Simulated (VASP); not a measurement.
# Li2S (Fm-3m) in VASP: a series of runs, part 2 of 2

VASP 6.6.1. Earlier steps stand in the parts before.

## (3) Single point, PBEsol (volume scaled by 1.04)

Input file INCAR:

```
SYSTEM = Li2S
ALGO     = Normal         ! electronic algorithm
EDIFF    = 1E-6           ! SCF threshold, eV
ENCUT    = 750            ! plane-wave cutoff, eV
GGA      = PS             ! functional
GGA_COMPAT= .FALSE.      
ISIF     = 2              ! what is computed and relaxed
ISMEAR   = -1             ! smearing method
LASPH    = .TRUE.         ! aspherical terms in the spheres
LCHARG   = .FALSE.        ! write CHGCAR
LREAL    = .FALSE.        ! projectors in reciprocal space
LWAVE    = .FALSE.        ! write WAVECAR
NBANDS   = 13             ! bands
NELM     = 120            ! most SCF steps
PREC     = Accurate       ! precision mode
SIGMA    = 0.05           ! smearing width, eV
```

Input file KPOINTS:

```
k-points
0
G
  8 8 8
  0 0 0
```

Input file POSCAR:

```
Li2S
1.0
    0.0000000000      2.8819319242      2.8819319242
    2.8819319242      0.0000000000      2.8819319242
    2.8819319242      2.8819319242      0.0000000000
S Li
1 2
Direct
    0.0000000000      0.0000000000      0.0000000000
    0.7500000000      0.7500000000      0.7500000000
    0.2500000000      0.2500000000      0.2500000000
```

Potentials or basis: VASP PAW PBE potentials, release 64 (S, Li_sv).

Command:

```console
$ cat potpaw_PBE.64/S/POTCAR potpaw_PBE.64/Li_sv/POTCAR > POTCAR
$ mpirun -np 1 vasp_std > vasp.out
```

OUTCAR:

```text
SYSTEM = Li2S
   EDIFF = 1E-6
   ENCUT = 750
   GGA = PS
   ISIF = 2
   ISMEAR = -1
   LASPH = .TRUE.
   LREAL = .FALSE.
   NELM = 120
   PREC = Accurate

 ion  position               nearest neighbor table
   1  0.000  0.000  0.000-   2 2.50   2 2.50   2 2.50   2 2.50   3 2.50   3 2.50   3 2.50   3 2.50

   2  0.750  0.750  0.750-   1 2.50   1 2.50   1 2.50   1 2.50
   3  0.250  0.250  0.250-   1 2.50   1 2.50   1 2.50   1 2.50

  LATTYP: Found a face centered cubic cell.
 ALAT       =     5.7638638484

  Lattice vectors:

 A1 = (   0.0000000000,   2.8819319242,   2.8819319242)
 A2 = (   2.8819319242,   0.0000000000,   2.8819319242)
 A3 = (   2.8819319242,   2.8819319242,   0.0000000000)

Analysis of symmetry for initial positions (statically):
[... 5 lines left out ...]
 face centered cubic supercell.

 Subroutine GETGRP returns: Found 48 space group operations
 (whereof 48 operations were pure point group operations)
 out of a pool of 48 trial point group operations.

The static configuration has the point symmetry O_h .

Analysis of symmetry for dynamics (positions and initial velocities):
[... 5 lines left out ...]
 face centered cubic supercell.

 Subroutine GETGRP returns: Found 48 space group operations
 (whereof 48 operations were pure point group operations)
 out of a pool of 48 trial point group operations.

The dynamic configuration has the point symmetry O_h .

 Subroutine INISYM returns: Found 48 space group operations
 (whereof 48 operations are pure point group operations),
 and found     1 'primitive' translations

----------------------------------------------------------------------------------------

                                     Primitive cell

  volume of cell :      47.8720

  direct lattice vectors                    reciprocal lattice vectors
     0.000000000  2.881931924  2.881931924    -0.173494730  0.173494730  0.173494730
     2.881931924  0.000000000  2.881931924     0.173494730 -0.173494730  0.173494730
     2.881931924  2.881931924  0.000000000     0.173494730  0.173494730 -0.173494730

  length of vectors
     4.075667213  4.075667213  4.075667213     0.300501687  0.300501687  0.300501687

  position of ions in fractional coordinates (direct lattice)
     0.000000000  0.000000000  0.000000000
     0.750000000  0.750000000  0.750000000
     0.250000000  0.250000000  0.250000000

  ion indices of the primitive-cell ions
   primitive index   ion index
                 1           1
                 2           2
                 3           3

----------------------------------------------------------------------------------------

 KPOINTS: k-points

Automatic generation of k-mesh.
 Grid dimensions read from file:
 generate k-points for:    8    8    8

 Generating k-lattice:

  Cartesian coordinates                     Fractional coordinates (reciprocal lattice)
    -0.021686841  0.021686841  0.021686841     0.125000000  0.000000000  0.000000000
     0.021686841 -0.021686841  0.021686841     0.000000000  0.125000000  0.000000000
     0.021686841  0.021686841 -0.021686841     0.000000000  0.000000000  0.125000000

  Length of vectors
     0.037562711  0.037562711  0.037562711

  Shift w.r.t. Gamma in fractional coordinates (k-lattice)
     0.000000000  0.000000000  0.000000000

 Subroutine IBZKPT returns following result:
 ===========================================

 Found     29 irreducible k-points:

 Following reciprocal coordinates:
            Coordinates               Weight
  0.000000  0.000000  0.000000      1.000000
  0.125000  0.000000  0.000000      8.000000
  0.250000  0.000000  0.000000      8.000000
  0.375000  0.000000  0.000000      8.000000
  0.500000  0.000000  0.000000      4.000000
  0.125000  0.125000  0.000000      6.000000
[... 16 lines left out ...]
  0.500000  0.250000  0.125000     48.000000
 -0.375000  0.250000  0.125000     24.000000
 [... further k-points ...]
   k-points           NKPTS =     29   k-points in BZ     NKDIM =     29   number of bands    NBANDS=     13
   number of dos      NEDOS =    301   number of ions     NIONS =      3
   total plane-waves  NPLWV =  46656
   dimension x,y,z NGX =    36 NGY =   36 NGZ =   36
   dimension x,y,z NGXF=    72 NGYF=   72 NGZF=   72
   ions per type =               1   2
   NGX,Y,Z   is equivalent  to a cutoff of  14.68, 14.68, 14.68 a.u.
   NGXF,Y,Z  is equivalent  to a cutoff of  29.37, 29.37, 29.37 a.u.
 SYSTEM =  Li2S
   PREC   = accura    normal or accurate (medium, high low for compatibility)
   ISTART =      0    job   : 0-new  1-cont  2-samecut
   ICHARG =      2    charge: 1-file 2-atom 10-const
   ISPIN  =      1    spin polarized calculation?
   LNONCOLLINEAR =      F non collinear calculations
   LSORBIT =      F    spin-orbit coupling
   LASPH  =      T    aspherical Exc in radial PAW
   ENCUT  =  750.0 eV  55.12 Ry    7.42 a.u.   9.10  9.10  9.10*2*pi/ulx,y,z
   NELM   =    120;   NELMIN=  2; NELMDL= -5     # of ELM steps
   EDIFF  = 0.1E-05   stopping-criterion for ELM
   LREAL  =      F    real-space projection
   EDIFFG = 0.1E-04   stopping-criterion for IOM
   NSW    =      0    number of steps for IOM
   IBRION =     -1    ionic relax: 0-MD 1-quasi-New 2-CG
   NFREE  =      0    steps in history (QN), initial steepest desc. (CG)
   ISIF   =      2    stress and relaxation
   ISYM   =      2    0-nonsym 1-usesym 2-fastsym
   POTIM  = 0.5000    time-step for ionic-motion
   TEBEG  =    0.0;   TEEND  =   0.0 temperature during run
   PSTRESS=    0.0 pullay stress
   NELECT =      12.0000    total number of electrons
   NUPDOWN=      -1.0000    fix difference up-down
   EMIN   =  10.00;   EMAX   =-10.00  energy-range for DOS
   EFERMI =   0.00;   METHOD = LEGACY
   ISMEAR =    -1;   SIGMA  =   0.05  broadening in eV -4-tet -1-fermi 0-gaus
   EFERMI_NEDOS =   21; number of points for ismear=-14 and -15
   IALGO  =     38    algorithm
   IMIX   =      4    mixing-type and parameters
     AMIX     =   0.40;   BMIX     =  1.00
     AMIX_MAG =   1.60;   BMIX_MAG =  1.00
  volume/ion in A,a.u.               =      15.96       107.69
  Fermi-wavevector in a.u.,A,eV,Ry     =   1.032226  1.950625 14.496883  1.065491
  Thomas-Fermi vector in A             =   2.166413
   LORBIT       =      0    0 simple, 1 ext, 2 COOP (PROOUT), +10 PAW based schemes
   GGA     = PS    functional components
   LHFCALC =     F    Hartree Fock is set to
   AEXX    =    0.0000 exact exchange contribution
   IVDW    =     0    specifies the selected vdW correction
   LEPSILON=     F    determine dielectric tensor
   LRPA    =     F    only Hartree local field effects (RPA)
 non-spin polarized calculation
  energy-cutoff  :      750.00
  volume of cell :       47.87
 maximum number of plane-waves:      2252
   NGX = 19   NGY = 19   NGZ = 19

 number of electron      12.0000005 magnetization

 Free energy of the ion-electron system (eV)
  ---------------------------------------------------
  ext. energy  EPLUGINS =         0.00000000
  ---------------------------------------------------
  free energy    TOTEN  =       -12.35928482 eV

  energy without entropy =      -12.35928482  energy(sigma->0) =      -12.35928482

 E-fermi :   2.2559     XC(G=0):  -8.5104

 val. band max:        1.2055878552   @ k =   0.0000   0.0000   0.0000
 cond. band min:       4.4474997293   @ k =   0.5000   0.5000   0.0000
 fundamental gap:      3.2419118742
 Fermi energy:         2.2559438604

 k-point     1 :       0.0000    0.0000    0.0000
  band No.  band energies     occupation
      1     -42.3495      2.00000
      2     -42.3096      2.00000
      3      -9.7251      2.00000
      4       1.2056      2.00000
      5       1.2056      2.00000
      6       1.2056      2.00000
      7       5.1353      0.00000
      8       7.3396      0.00000
      9       7.3396      0.00000
     10       7.3396      0.00000
     11      12.2456      0.00000
     12      12.2456      0.00000
     13      13.3047      0.00000

 k-point     2 :       0.1250    0.0000    0.0000
  band No.  band energies     occupation
      1     -42.3479      2.00000
      2     -42.3110      2.00000
      3      -9.6708      2.00000
      4       0.6142      2.00000
      5       1.1210      2.00000
      6       1.1210      2.00000
      7       5.5789      0.00000
      8       7.5678      0.00000
      9       7.5678      0.00000
     10       7.6621      0.00000
     11      11.2468      0.00000
[... 339 lines left out ...]
 k-point    24 :      -0.3750    0.2500    0.1250
  band No.  band energies     occupation
      1     -42.3287      2.00000
      2     -42.3287      2.00000
      3      -9.2479      2.00000
      4      -1.3165      2.00000
      5      -0.0078      2.00000
      6       0.3306      2.00000
      7       6.8936      0.00000
      8       7.6246      0.00000
      9       9.3523      0.00000
     10       9.9517      0.00000
     11      11.3169      0.00000
     12      12.5578      0.00000
     13      14.3791      0.00000

 [... further k-points ...]
[... 5 lines left out ...]
  --------------------------------------------------------------------------------------
  -------------------------------------------------------------------------------------
  Total       -0.6706234     -0.6706234     -0.6706234     -0.0000000      0.0000000     -0.0000000
  in kB      -22.4444083    -22.4444083    -22.4444083     -0.0000000      0.0000000     -0.0000000
  external PRESSURE =     -22.4444083 kB  Pullay stress =       0.0000000 kB

 VOLUME and BASIS-vectors are now :
 -----------------------------------------------------------------------------
  energy-cutoff  :      750.00
  volume of cell :       47.87
      direct lattice vectors                 reciprocal lattice vectors
     0.000000000  2.881931924  2.881931924    -0.173494730  0.173494730  0.173494730
     2.881931924  0.000000000  2.881931924     0.173494730 -0.173494730  0.173494730
     2.881931924  2.881931924  0.000000000     0.173494730  0.173494730 -0.173494730

 POSITION                                       TOTAL-FORCE (eV/Angst)
 -----------------------------------------------------------------------------------
      0.00000      0.00000      0.00000        -0.000000     -0.000000      0.000000
      4.32290      4.32290      4.32290         0.000000      0.000000      0.000000
      1.44097      1.44097      1.44097         0.000000     -0.000000     -0.000000
 -----------------------------------------------------------------------------------
    total drift:                                0.000000      0.000000      0.000000

  FREE ENERGIE OF THE ION-ELECTRON SYSTEM (eV)
  ---------------------------------------------------
  free  energy   TOTEN  =       -12.3592848247 eV

  energy  without entropy=      -12.3592848246  energy(sigma->0) =      -12.35928482
```

Wall time 14 s (1 thread of Intel Xeon 6975P-C (Granite Rapids), shared host); peak memory 0.2 GiB.

What came out:

```
Free energy            : -12.3593 eV
Pressure               : -2.2 GPa
Band gap on the k mesh : 3.24 eV, indirect (least direct gap 3.93 eV)
```

Caveat: the PAW data sets were made with another functional, which shifts forces and pressure a little.

## (4) Single point, PBEsol (volume scaled by 1.06)

Input file INCAR:

```
ALGO = Normal
EDIFF = 1E-6
ENCUT = 750
GGA = PS
GGA_COMPAT = F
ISIF = 2
ISMEAR = -1
LASPH = T
LCHARG = F
LREAL = F
LWAVE = F
NBANDS = 13
NELM = 120
PREC = Accurate
SIGMA = 0.05
```

Input file KPOINTS:

```
k-points
0
Gamma
  8 8 8
```

Input file POSCAR:

```
Li2S
1.0
    0.0000000000      2.9002886734      2.9002886734
    2.9002886734      0.0000000000      2.9002886734
    2.9002886734      2.9002886734      0.0000000000
S Li
1 2
Direct
    0.0000000000      0.0000000000      0.0000000000
    0.7500000000      0.7500000000      0.7500000000
    0.2500000000      0.2500000000      0.2500000000
```

Command:

```console
$ cat potpaw_PBE.64/S/POTCAR potpaw_PBE.64/Li_sv/POTCAR > POTCAR
$ mpirun -np 1 vasp_std > vasp.out
```

Run time: 23 s. Hardware: 1 thread of Intel Xeon 6975P-C (Granite Rapids), shared host; peak memory 0.23 GiB.

It converged, with:

```
Free energy            : -12.3454 eV
Pressure               : -2.9 GPa
Band gap on the k mesh : 3.25 eV, indirect (least direct gap 3.84 eV)
```

Levels at points of the mesh, in eV from the valence-band top:
```csv
k point,band 2,band 3,band 4,band 5,band 6,band 7,band 8,band 9,band 10,band 11
"(0.00, 0.00, 0.00)",-43.56,-10.88,0.00,0.00,0.00,3.84,6.12,6.12,6.12,10.99
"(0.50, 0.00, 0.00)",-43.57,-10.48,-2.76,-0.48,-0.48,5.75,6.45,6.45,7.97,12.31
"(0.50, 0.50, 0.00)",-43.57,-10.37,-2.09,-1.34,-1.34,3.25,6.87,10.59,10.59,11.42
```

Caveat: the PAW data sets were made with another functional, which shifts forces and pressure a little. A k mesh can miss the band edges.

## (5) The runs side by side

```tsv
cell	gap on the mesh (eV)	pressure (GPa)
a = 4.049 Å, angles 60.0°, 3 atoms	3.23	-1.6
a = 4.076 Å, angles 60.0°, 3 atoms	3.24	-2.2
a = 4.102 Å, angles 60.0°, 3 atoms	3.25	-2.9
```

Alike in all rows: task single point; level PBEsol; potentials or basis VASP PAW PBE potentials, release 64 (S, Li_sv); no spin polarisation; k mesh 8 × 8 × 8; cutoff (eV) 750; smearing fermi-dirac 0.05 eV.

Caveats: the PAW data sets were made with another functional, which shifts forces and pressure a little.

Total energies depend on the potentials used, so only differences within one code and one set of settings carry meaning.
